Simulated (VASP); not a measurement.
A run of VASP 6.6.1 is set up as follows.

Contents of POSCAR:

```
AgH20O10F
1.0
    5.8212860000      0.0000000000      0.0000000000
    0.0000000000      5.7945830000      0.0000000000
    0.0000000000      0.0000000000      5.7108030000
O H Ag F
10 20 1 1
Direct
    0.6537558883      0.5920702145      0.0860824651
    0.8649978716      0.4362350147      0.4184000043
    0.6297921112      0.3925562892      0.7097075490
    0.6551816901      0.9509916417      0.3550463919
    0.9219268732      0.0067304239      0.6751064605
    0.1324793181      0.0012425398      0.1647929372
    0.0724582163      0.6951492454      0.9034281169
    0.4411224599      0.8105501293      0.7182877784
    0.1353481001      0.2858876989      0.8065240562
    0.3240349297      0.3793715613      0.4369438063
    0.5097670858      0.5121507449      0.1259542660
    0.6277307110      0.7511498239      0.1517825076
    0.9592725731      0.3134479220      0.3534529207
    0.7533043386      0.4916488382      0.2854940015
    0.7884168550      0.4217042020      0.6311546730
    0.6230753823      0.3574890549      0.8774247685
    0.6128714514      1.0717078347      0.2439061547
    0.5481778425      0.9216366389      0.4961999214
    0.9945053378      0.1294657441      0.7692088135
    0.8395911144      0.0319436273      0.5315714795
    0.2954501806      0.0304594826      0.1657735348
    0.1051657658     -0.1260832747      0.0426384871
   -0.0304915443      0.7813504440      0.7931459026
    0.0487005792      0.5305817520      0.8814697338
    0.3078185817      0.7799525868      0.8057360760
    0.5567841882      0.6818782301      0.7397733734
    0.1664924211      0.3070799055      0.6458811484
    0.2792510109      0.2407075712      0.8917835198
    0.4554835478      0.3755058820      0.5600088114
    0.3760337492      0.2788638975      0.3250681209
    0.1297651412      0.7212770962      0.4413564958
    0.4784853381      0.2219141567      0.0704279241
```

Contents of INCAR.step1:

```
  ALGO = Normal
  EDIFF = 1E-5
  ENCUT = 580
  GGA = PE
  GGA_COMPAT = F
  ISMEAR = -1
  LASPH = T
  LCHARG = F
  LREAL = Auto
  LWAVE = T
  NBANDS = 71
  NELM = 120
  PREC = Accurate
  SIGMA = 0.05
```

INCAR.step2

```
  ALGO = Normal
  EDIFF = 1E-6
  ENCUT = 580
  GGA_COMPAT = F
  ISIF = 2
  ISMEAR = -1
  ISTART = 1
  IVDW = 12
  LASPH = T
  LCHARG = T
  LELF = T
  LMIXTAU = T
  LREAL = Auto
  LVHAR = T
  LWAVE = F
  METAGGA = R2SCAN
  NBANDS = 71
  NELM = 120
  PREC = Accurate
  SIGMA = 0.05
  VDW_A1 = 0.49484001
  VDW_A2 = 5.73083694
  VDW_S6 = 1.0
  VDW_S8 = 0.78981345
```

File KPOINTS:

```
k-points
0
Gamma
  1 1 1
```

Potentials or basis: VASP PAW PBE potentials, release 64 (O, H, Ag, F).

Run with:

```console
$ cat potpaw_PBE.64/O/POTCAR potpaw_PBE.64/H/POTCAR potpaw_PBE.64/Ag/POTCAR potpaw_PBE.64/F/POTCAR > POTCAR
$ cp INCAR.step1 INCAR
$ mpirun -np 1 vasp_gam > vasp.out
$ cp INCAR.step2 INCAR
$ mpirun -np 1 vasp_gam > vasp.out
```

(1) Predict the dispersion energy per atom.

(2) What does it give for the band gap on the k mesh?

## Answers

(1) -0.036 eV.

(2) 3.87 eV.

Caveat: the k points lie up to 1.10 Å⁻¹ apart; the atoms stand as in a frame of molecular dynamics.

The r2SCAN+D3(BJ) single point behind this (32 atoms in its input) took 2.4 min on one MPI rank of Intel Xeon 8481C. The host was shared with other jobs, which can slow a run.
